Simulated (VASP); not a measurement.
Input of a VASP 6.6.1 run:

POSCAR

```
Ru
1.0
    2.5930663348      0.0000000000      0.0000000000
   -1.2965331674      2.2456613196      0.0000000000
    0.0000000000      0.0000000000      4.0802827413
Ru
2
Direct
    0.3333333333      0.6666666667      0.2500000000
    0.6666666667      0.3333333333      0.7500000000
```

File INCAR.step1:

```
SYSTEM = Ru
  PREC = Accurate
  ENCUT = 550
  ISMEAR = -1
  SIGMA = 0.1
  LREAL = .FALSE.
  LASPH = .TRUE.
  NELM = 120
  NBANDS = 21
  GGA = PE
  ALGO = Normal
  EDIFF = 1E-5
  LWAVE = .TRUE.
  LCHARG = .FALSE.
  GGA_COMPAT = .FALSE.
```

The input INCAR.step2:

```
SYSTEM = Ru
  PREC = Accurate
  ENCUT = 550
  EDIFF = 1E-6
  ISMEAR = -1
  SIGMA = 0.1
  LREAL = .FALSE.
  LASPH = .TRUE.
  NELM = 120
  ALGO = Normal
  ISIF = 2
  LWAVE = .FALSE.
  LCHARG = .FALSE.
  METAGGA = R2SCAN
  LMIXTAU = .TRUE.
  NBANDS = 21
  ISTART = 1
  GGA_COMPAT = .FALSE.
```

Contents of KPOINTS:

```
Automatic mesh
0
G
  22 22 12
  0 0 0
```

Potentials or basis: VASP PAW PBE potentials, release 64 (Ru_pv).

The run is started by

```console
$ cat potpaw_PBE.64/Ru_pv/POTCAR > POTCAR
$ cp INCAR.step1 INCAR
$ mpirun -np 1 vasp_std > vasp.out
$ cp INCAR.step2 INCAR
$ mpirun -np 1 vasp_std > vasp.out
```

Question: What does it give for the band gap on the k mesh?

Answer: Zero (bands 14 and 15 overlap by 4.12 eV).

Question: What does it give for the pressure?

Answer: 61.1 GPa.

Stress tensor (GPa, compression positive):
```
59.29  0.00  0.00
 0.00 59.29  0.00
 0.00  0.00 64.83
```

Caveat: the stress differs along the axes, from 59 to 65 GPa; an empty level that is flat over the whole mesh can mark a ghost state of the potentials, or a narrow d or f band; the PAW data sets were made with another functional, which shifts forces and pressure a little.

Run time: the r2SCAN single point behind this (2 atoms in its input) took 7.8 min of wall time on one MPI rank of virtual AMD Turin. The machine was shared with other jobs.
